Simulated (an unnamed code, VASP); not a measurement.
# Si in VASP and in the unnamed code

File INCAR:

```
SYSTEM = Si
PREC     = Accurate       ! precision mode
ENCUT    = 520            ! plane-wave cutoff, eV
EDIFF    = 1E-6           ! SCF threshold, eV
ISMEAR   = 0              ! smearing method
SIGMA    = 0.15           ! smearing width, eV
LREAL    = .False.        ! projectors in reciprocal space
LASPH    = .True.         ! aspherical terms in the spheres
NELM     = 80             ! most SCF steps
ALGO     = Normal         ! electronic algorithm
ISIF     = 2              ! what is computed and relaxed
LWAVE    = .False.        ! write WAVECAR
LCHARG   = .False.        ! write CHGCAR
NBANDS   = 11             ! bands
```

KPOINTS

```
regular mesh
0
Gamma
  26 26 26
  0 0 0
```

File POSCAR:

```
Si
1.0
   -2.5015362239      2.5015362239      1.3705641976
    2.5015362239     -2.5015362239      1.3705641976
    2.5015362239      2.5015362239     -1.3705641976
Si
2
Direct
    0.2500000000      0.7500000000      0.5000000000
    0.5000000000      0.5000000000      0.0000000000
```

Input for the unnamed code:

```yaml
crystal:
  lattice:
    - [-2.5015362239, 2.5015362239, 1.3705641976]
    - [2.5015362239, -2.5015362239, 1.3705641976]
    - [2.5015362239, 2.5015362239, -1.3705641976]
  atoms:
    - { symbol: Si, position: [0.25, 0.75, 0.5] }
    - { symbol: Si, position: [0.5, 0.5, 0.0] }
basis:
  ecutwfc: 420
kpoints:
  mp_grid: { grid: [26, 26, 26] }
hamiltonian:
  xc: lda
scf:
  occupations: { method: gaussian, width: 0.15 }
output:
  forces: true
  stress: true
  eigenvalues: true
  write_density: true
  write_potential: true
  elf: true
  volumetric_format: npy
```

Change from the starting cell: strain +0.050 along x and y, +0.050 along z, atoms carried along.

Alike in both runs: task single point; functional LDA; k mesh 26 × 26 × 26; occupations gaussian, width 0.15 eV; no spin polarisation.

|  | VASP | unnamed code |
| --- | --- | --- |
| version | VASP 6.6.1 | unnamed code |
| potentials or method | VASP PAW LDA potentials, release 64 (Si) | scalar-relativistic, plane waves, PAW |
| plane-wave cutoff (eV) | 520 | 420 |
| valence electrons in the cell | 8 | 8 |

```tsv
	VASP	unnamed code	unnamed code less VASP
gap on the k mesh at the Fermi level (eV)	none	none	-
pressure (GPa)	-12.3	-12.3	-0.02
traceless stress, the component that is largest in VASP (GPa)	1.01	1.02	+0.004
```

LDA's correlation is that of Perdew and Zunger in VASP and of Perdew and Wang (1992) in the unnamed code. A gap of «none» marks a metal or a gap that the smearing closes.

Time and hardware:

- unnamed code: 10 s of wall time on 2 threads of a virtual AMD Turin (Zen 5), started by `dft run input.yaml --threads 2 --pin off --max-ram 5120MiB --backend cpu --events-out ev --progress --plain --runs-dir out`.

Each time is that of a single run on a host shared with other jobs, which can slow it. A run may also have computed things that aren't shown. The unnamed code was a development build. These times show the scale of the cost.
